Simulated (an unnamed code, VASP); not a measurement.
Two plane-wave programs on Si2Se

Contents of INCAR:

```
ALGO = Normal ; EDIFF = 1E-7
ENCUT = 520 ; GGA = PE
ISIF = 2 ; ISMEAR = 0
LASPH = True ; LCHARG = False
LREAL = False ; LWAVE = False
NBANDS = 23 ; NELM = 80
PREC = Accurate ; SIGMA = 0.1
```

KPOINTS

```
k-points
0
Gamma
  4 4 6
```

The input POSCAR:

```
Si2Se
1.0
    5.2781536900      0.0000000000      0.0000000000
    0.0000000000      6.0771644200      0.0000000000
    0.0000000000      0.0000000000      2.9613733100
Si Se
4 2
Direct
    0.1617000000      0.3727000100      0.0000000000
    0.8383000000      0.6272999900      0.0000000000
    0.6617000000      0.1272999900      0.5000000000
    0.3383000000      0.8727000100      0.5000000000
    0.0000000000      0.0000000000      0.0000000000
    0.5000000000      0.5000000000      0.5000000000
```

Input for the unnamed code:

```yaml
crystal:
  lattice:
    - [5.27815369, 0.0, 0.0]
    - [0.0, 6.07716442, 0.0]
    - [0.0, 0.0, 2.96137331]
  atoms:
    - { symbol: Si, position: [0.1617, 0.37270001, 0.0] }
    - { symbol: Si, position: [0.8383, 0.62729999, 0.0] }
    - { symbol: Si, position: [0.6617, 0.12729999, 0.5] }
    - { symbol: Si, position: [0.3383, 0.87270001, 0.5] }
    - { symbol: Se, position: [0.0, 0.0, 0.0] }
    - { symbol: Se, position: [0.5, 0.5, 0.5] }
basis:
  ecutwfc: 420
kpoints:
  mp_grid: { grid: [4, 4, 6] }
hamiltonian:
  xc: pbe
scf:
  occupations: { method: gaussian, width: 0.1 }
  lower_state_search: "off"
output:
  forces: true
  stress: true
  eigenvalues: true
```

Change from the starting cell: species swapped into the P2Ru type (Pnnm, No. 58).

Alike in both runs: task single point; functional PBE; k mesh 4 × 4 × 6; occupations gaussian, width 0.1 eV; no spin polarisation.

|  | VASP | unnamed code |
| --- | --- | --- |
| version | VASP 6.6.1 | unnamed code |
| potentials or method | VASP PAW PBE potentials, release 64 (Si, Se) | scalar-relativistic, plane waves, PAW |
| plane-wave cutoff (eV) | 520 | 420 |
| valence electrons in the cell | 28 | 48 |

```tsv
	VASP	unnamed code	unnamed code less VASP
gap on the k mesh at the Fermi level (eV)	none	none	-
pressure (GPa)	22.1	22.0	-0.13
traceless stress, the component that is largest in VASP (GPa)	-0.48	-0.48	+0.001
rms of the force components (eV/Å)	0.159	0.154	-0.0048
```

Atom by atom the forces differ by 0.007 eV/Å (rms over components). A gap of «none» marks a metal or a gap that the smearing closes. VASP's potentials hold 28 valence electrons a cell and the unnamed code's 48, so a difference there can come from the potentials and not from the codes.

Time and hardware:

- unnamed code: 3 s of wall time on 1 thread of an Intel Xeon 6975P-C (Granite Rapids), started by `dft run input.yaml --threads 1 --pin off --max-ram 2560MiB --backend cpu --events-out ev --progress --plain --runs-dir out`.

Each time is that of a single run on a shared host, so it is rough. A time includes anything else that the run computed. The unnamed code was a development build. These times show the scale of the cost.
